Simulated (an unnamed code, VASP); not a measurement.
One calculation of PtSe2, two programs

Contents of POSCAR:

```
PtSe2
1.0
    3.5795043541      0.0000000000      0.0000000000
   -1.7897521770      3.0999417036      0.0000000000
    0.0000000000      0.0000000000      5.8164888559
Pt Se
1 2
Direct
    0.0000000000      0.0000000000      0.0000000000
    0.3333333333      0.6666666667      0.2379399976
    0.6666666667      0.3333333333      0.7620600024
```

File INCAR.step1:

```
SYSTEM = PtSe2
PREC     = Accurate       ! precision mode
ENCUT    = 520            ! plane-wave cutoff, eV
ISMEAR   = 0              ! smearing method
SIGMA    = 0.01           ! smearing width, eV
LREAL    = .False.        ! projectors in reciprocal space
LASPH    = .True.         ! aspherical terms in the spheres
NELM     = 60             ! most SCF steps
NBANDS   = 18             ! bands
GGA      = PE             ! functional
ALGO     = Normal         ! electronic algorithm
EDIFF    = 1E-4           ! SCF threshold, eV
LWAVE    = .True.         ! write WAVECAR
LCHARG   = .False.        ! write CHGCAR
```

INCAR.step2

```
SYSTEM = PtSe2
PREC     = Accurate       ! precision mode
ENCUT    = 520            ! plane-wave cutoff, eV
EDIFF    = 1E-6           ! SCF threshold, eV
ISMEAR   = 0              ! smearing method
SIGMA    = 0.01           ! smearing width, eV
LREAL    = .False.        ! projectors in reciprocal space
LASPH    = .True.         ! aspherical terms in the spheres
NELM     = 60             ! most SCF steps
ALGO     = Normal         ! electronic algorithm
ISIF     = 2              ! what is computed and relaxed
LWAVE    = .False.        ! write WAVECAR
LCHARG   = .True.         ! write CHGCAR
METAGGA  = R2SCAN         ! meta-GGA
LMIXTAU  = .True.       
LELF     = .True.         ! ELF
LVHAR    = .True.       
NBANDS   = 18             ! bands
ISTART   = 1
```

File KPOINTS:

```
Automatic mesh
0
Gamma
  12 12 6
  0 0 0
```

Input for the unnamed code:

```yaml
crystal:
  lattice:
    - [3.5795043541, 0.0, 0.0]
    - [-1.789752177, 3.0999417036, 0.0]
    - [0.0, 0.0, 5.8164888559]
  atoms:
    - { symbol: Pt, position: [0.0, 0.0, 0.0] }
    - { symbol: Se, position: [0.3333333333, 0.6666666667, 0.2379399976] }
    - { symbol: Se, position: [0.6666666667, 0.3333333333, 0.7620600024] }
kpoints:
  mp_grid: { grid: [12, 12, 6] }
  band_path:
    path:
      - [0.0, 0.0, 0.0]
      - [0.5, 0.0, 0.0]
      - [0.3333333333, 0.3333333333, 0.0]
      - [0.0, 0.0, 0.5]
      - [0.5, 0.0, 0.5]
      - [0.3333333333, 0.3333333333, 0.5]
      - [0.0, 0.25, 0.3333333333]
      - [0.0, 0.132812, 0.130208]
      - [0.0, 0.264323, 0.326823]
    npoints: 1
hamiltonian:
  xc: r2scan
scf:
  occupations: { method: fixed }
  n_extra_bands: 4
output:
  forces: true
  stress: true
  eigenvalues: true
```

Change from the starting cell: epitaxial_xy strain -4.0%.

Alike in both runs: task single point; functional r2SCAN; k mesh 12 × 12 × 6; no spin polarisation.

|  | VASP | unnamed code |
| --- | --- | --- |
| version | VASP 6.6.1 | unnamed code |
| potentials or method | VASP PAW PBE potentials, release 64 (Pt, Se) | plane waves, PAW |
| plane-wave cutoff (eV) | 520 | 500 |
| occupations | gaussian, width 0.01 eV | fixed |
| valence electrons in the cell | 22 | 50 |

```tsv
	VASP	unnamed code	unnamed code less VASP
gap on the k mesh at the Fermi level (eV)	0.68	0.69	+0.014
pressure (GPa)	5.9	5.7	-0.13
traceless stress, the component that is largest in VASP (GPa)	-4.51	-4.47	+0.041
rms of the force components (eV/Å)	0.005	0.014	+0.0088
```

VASP's potentials were made for PBE, not for r2SCAN. Atom by atom the forces differ by 0.009 eV/Å (rms over components). VASP's potentials hold 22 valence electrons a cell and the unnamed code's 50, so a difference there can come from the potentials and not from the codes.

Neither program's run includes spin-orbit coupling.

Time and hardware:

- unnamed code: 8.3 s of wall time on 2 threads of an AMD EPYC 7R13 (Zen 3), started by `dft run input.yaml --threads 2 --pin off --max-ram 18432MiB --backend cpu --events-out ev --progress --plain --runs-dir out`.

Each time is that of a single run on a host shared with other jobs, which can slow it. A time includes anything else that the run computed. The unnamed code was a development build.
